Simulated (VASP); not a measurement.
# Al2Ga3Sb3 (P-62m) in VASP: single point with PBE

Aim: the single point of Al2Ga3Sb3 with PBE.

Program: VASP 6.6.1. These are calculated values, not measurements. Logs are shortened: lines on timing, memory, paths and dates and some standing lists are left out, and cuts for length are marked.

### Step 1. The cell of the first run

It takes space group P-62m (No. 189, hexagonal). Conventional cell: a = 7.840 Å, b = 7.840 Å, c = 3.429 Å, α = 90.00°, β = 90.00°, γ = 120.00°. Al (site symmetry -6) has 6 Sb at 2.95 Å and 3 Ga at 3.18 Å and 2 Al at 3.43 Å within 3.9 Å. Within 3.9 Å of Ga (site symmetry m2m) lie 4 Ga at 2.93 to 3.43 Å and 2 Al at 3.18 Å and 6 Sb at 3.21 to 3.47 Å. Sb (site symmetry m2m) has 4 Al at 2.95 Å and 6 Ga at 3.21 to 3.47 Å and 2 Sb at 3.43 Å within 3.9 Å.

The cell was generated, and may not be a known phase.

### Step 2. Single point, PBE

The input, INCAR:

```
  PREC = Accurate
  ENCUT = 500
  EDIFF = 1E-6
  ISMEAR = 0
  SIGMA = 0.2
  LREAL = F
  LASPH = T
  NELM = 120
  ALGO = Normal
  ISIF = 2
  LWAVE = F
  LCHARG = F
  GGA = PE
  NBANDS = 40
  GGA_COMPAT = F
```

The input, KPOINTS:

```
regular mesh
0
Gamma
  3 3 5
```

The input, POSCAR:

```
Al2Ga3Sb3
1.0
    7.8403789117      0.0000000029      0.0000000000
   -3.9201894584      6.7899673114      0.0000000000
    0.0000000000      0.0000000000      3.4288534429
Al Ga Sb
2 3 3
Direct
    0.3333333333      0.6666666667      0.0000000000
    0.6666666667      0.3333333333      0.0000000000
    0.7841524151      0.0000000000      0.0000000000
    0.2158475849      0.2158475849      0.0000000000
    0.0000000000      0.7841524151      0.0000000000
    0.4000748243      0.0000000000      0.5000000000
    0.5999251757      0.5999251757      0.5000000000
    0.0000000000      0.4000748243      0.5000000000
```

Potentials or basis: VASP PAW PBE potentials, release 64 (Al, Ga_d, Sb).

On the command line:

```bash
cat potpaw_PBE.64/Al/POTCAR potpaw_PBE.64/Ga_d/POTCAR potpaw_PBE.64/Sb/POTCAR > POTCAR
mpirun -np 1 vasp_std > vasp.out
```

OUTCAR:

```text
PREC = Accurate
   ENCUT = 500
   EDIFF = 1E-6
   ISMEAR = 0
   LREAL = F
   LASPH = T
   NELM = 120
   ISIF = 2
   GGA = PE

 ion  position               nearest neighbor table
   1  0.333  0.667  0.000-   6 2.95   6 2.95   8 2.95   8 2.95   7 2.95   7 2.95
   2  0.667  0.333  0.000-   8 2.95   8 2.95   6 2.95   6 2.95   7 2.95   7 2.95
   3  0.784  0.000  0.000-   8 3.21   8 3.21   7 3.21   7 3.21
   4  0.216  0.216  0.000-   8 3.21   8 3.21   6 3.21   6 3.21
   5  0.000  0.784  0.000-   6 3.21   6 3.21   7 3.21   7 3.21
   6  0.400  0.000  0.500-   1 2.95   1 2.95   2 2.95   2 2.95   5 3.21   5 3.21   4 3.21   4 3.21

   7  0.600  0.600  0.500-   1 2.95   1 2.95   2 2.95   2 2.95   5 3.21   5 3.21   3 3.21   3 3.21

   8  0.000  0.400  0.500-   2 2.95   2 2.95   1 2.95   1 2.95   3 3.21   3 3.21   4 3.21   4 3.21

  LATTYP: Found a hexagonal cell.
 ALAT       =     7.8403789117
 C/A-ratio  =     0.4373326189

  Lattice vectors:

 A1 = (   7.8403789117,   0.0000000029,   0.0000000000)
 A2 = (  -3.9201894584,   6.7899673114,   0.0000000000)
 A3 = (   0.0000000000,   0.0000000000,   3.4288534429)

Analysis of symmetry for initial positions (statically):
=====================================================================
 Subroutine PRICEL returns:
 Original cell was already a primitive cell.

 Routine SETGRP: Setting up the symmetry group for a
 hexagonal supercell.

 Subroutine GETGRP returns: Found 12 space group operations
 (whereof 12 operations were pure point group operations)
 out of a pool of 24 trial point group operations.

The static configuration has the point symmetry D_3h.

Analysis of symmetry for dynamics (positions and initial velocities):
=====================================================================
 Subroutine PRICEL returns:
 Original cell was already a primitive cell.

 Routine SETGRP: Setting up the symmetry group for a
 hexagonal supercell.

 Subroutine GETGRP returns: Found 12 space group operations
 (whereof 12 operations were pure point group operations)
 out of a pool of 24 trial point group operations.

The dynamic configuration has the point symmetry D_3h.

 Subroutine INISYM returns: Found 12 space group operations
 (whereof 12 operations are pure point group operations),
 and found     1 'primitive' translations

[... 95 lines left out ...]
   NFREE  =      0    steps in history (QN), initial steepest desc. (CG)
   ISIF   =      2    stress and relaxation
   ISYM   =      2    0-nonsym 1-usesym 2-fastsym
   POTIM  = 0.5000    time-step for ionic-motion
   TEBEG  =    0.0;   TEEND  =   0.0 temperature during run
   PSTRESS=    0.0 pullay stress
   NELECT =      60.0000    total number of electrons
   NUPDOWN=      -1.0000    fix difference up-down
   EMIN   =  10.00;   EMAX   =-10.00  energy-range for DOS
   EFERMI =   0.00;   METHOD = LEGACY
   ISMEAR =     0;   SIGMA  =   0.20  broadening in eV -4-tet -1-fermi 0-gaus
   EFERMI_NEDOS =   21; number of points for ismear=-14 and -15
   IALGO  =     38    algorithm
   IMIX   =      4    mixing-type and parameters
     AMIX     =   0.40;   BMIX     =  1.00
     AMIX_MAG =   1.60;   BMIX_MAG =  1.00
  volume/ion in A,a.u.               =      22.82       153.98
  Fermi-wavevector in a.u.,A,eV,Ry     =   1.129815  2.135041 17.367593  1.276482
  Thomas-Fermi vector in A             =   2.266510
   LORBIT       =      0    0 simple, 1 ext, 2 COOP (PROOUT), +10 PAW based schemes
   GGA     = PE    functional components
   LHFCALC =     F    Hartree Fock is set to
   AEXX    =    0.0000 exact exchange contribution
   IVDW    =     0    specifies the selected vdW correction
   LEPSILON=     F    determine dielectric tensor
   LRPA    =     F    only Hartree local field effects (RPA)
 non-spin polarized calculation
 Gauss-broadening in eV      SIGMA  =   0.20
  energy-cutoff  :      500.00
  volume of cell :      182.54
 maximum number of plane-waves:      4651
 NGX is ok and might be reduce to    60

 number of electron      60.0000005 magnetization

 Free energy of the ion-electron system (eV)
  ---------------------------------------------------
  ext. energy  EPLUGINS =         0.00000000
  ---------------------------------------------------
  free energy    TOTEN  =       -27.88708281 eV

  energy without entropy =      -27.84096123  energy(sigma->0) =      -27.86402202

 E-fermi :   6.6924     XC(G=0): -10.1474

 val. band max:        6.5911938712   @ k =   0.3333   0.3333   0.4000
 cond. band min:       6.7981216019   @ k =   0.3333   0.0000   0.4000
 fundamental gap:      0.2069277308
 Fermi energy:         6.6923826098

 k-point     1 :       0.0000    0.0000    0.0000
  band No.  band energies     occupation
      1      -8.2120      2.00000
      2      -8.1872      2.00000
      3      -8.1872      2.00000
      4      -8.1652      2.00000
      5      -8.1282      2.00000
      6      -8.1210      2.00000
[... 376 lines left out ...]
     39       9.4236      0.00000
     40      11.6049      0.00000

------------------------ aborting loop because EDIFF is reached ----------------------------------------

  FORCE on cell =-STRESS in cart. coord.  units (eV):
  Direction    XX          YY          ZZ          XY          YZ          ZX
  --------------------------------------------------------------------------------------
  -------------------------------------------------------------------------------------
  Total       -0.1817847     -0.1817847      0.0324433      0.0000000      0.0000000      0.0000000
  in kB       -1.5955638     -1.5955638      0.2847616      0.0000000      0.0000000      0.0000000
  external PRESSURE =      -0.9687887 kB  Pullay stress =       0.0000000 kB

 VOLUME and BASIS-vectors are now :
 -----------------------------------------------------------------------------
  energy-cutoff  :      500.00
  volume of cell :      182.54
      direct lattice vectors                 reciprocal lattice vectors
     7.840378912  0.000000003  0.000000000     0.127544856  0.073638057  0.000000000
    -3.920189458  6.789967311  0.000000000    -0.000000000  0.147276114  0.000000000
     0.000000000  0.000000000  3.428853443     0.000000000  0.000000000  0.291642678

 POSITION                                       TOTAL-FORCE (eV/Angst)
 -----------------------------------------------------------------------------------
     -0.00000      4.52664      0.00000        -0.000000      0.000000     -0.000000
      3.92019      2.26332      0.00000        -0.000000     -0.000000     -0.000000
      6.14805      0.00000      0.00000         0.016543      0.000000     -0.000000
      0.84616      1.46560      0.00000        -0.008271     -0.014326      0.000000
     -3.07403      5.32437      0.00000        -0.008271      0.014326     -0.000000
      3.13674      0.00000      1.71443        -0.004839     -0.000000     -0.000000
      2.35182      4.07347      1.71443         0.002419      0.004191     -0.000000
     -1.56837      2.71649      1.71443         0.002419     -0.004191     -0.000000
 -----------------------------------------------------------------------------------
    total drift:                                0.000000      0.000001     -0.000000

  FREE ENERGIE OF THE ION-ELECTRON SYSTEM (eV)
  ---------------------------------------------------
  free  energy   TOTEN  =       -27.8870828070 eV

  energy  without entropy=      -27.8409612345  energy(sigma->0) =      -27.86402202
```

Wall time 64 s (1 thread of Intel Xeon 8481C, shared host); peak memory 0.33 GiB.

Results:

```yaml
Free_energy: -27.8871 eV
Pressure: -0.1 GPa
Largest_force: 0.017 eV/Å
Band_gap_on_the_k_mesh: zero (bands 30 and 31 overlap by 2.49 eV)
```

Forces in eV/Å, atoms in the order of the input:
```
Al   0.000  0.000  0.000
Al   0.000  0.000  0.000
Ga   0.017  0.000  0.000
Ga  -0.008 -0.014  0.000
Ga  -0.008  0.014  0.000
Sb  -0.005  0.000  0.000
Sb   0.002  0.004  0.000
Sb   0.002 -0.004  0.000
```

Caveat: the k points lie up to 0.37 Å⁻¹ apart, too coarse for converged energies and pressures of a metal; spin-orbit coupling is left out, which moves the levels of the heavy elements.

The gap in the log of VASP goes by the Fermi energy; the results here count the filled bands.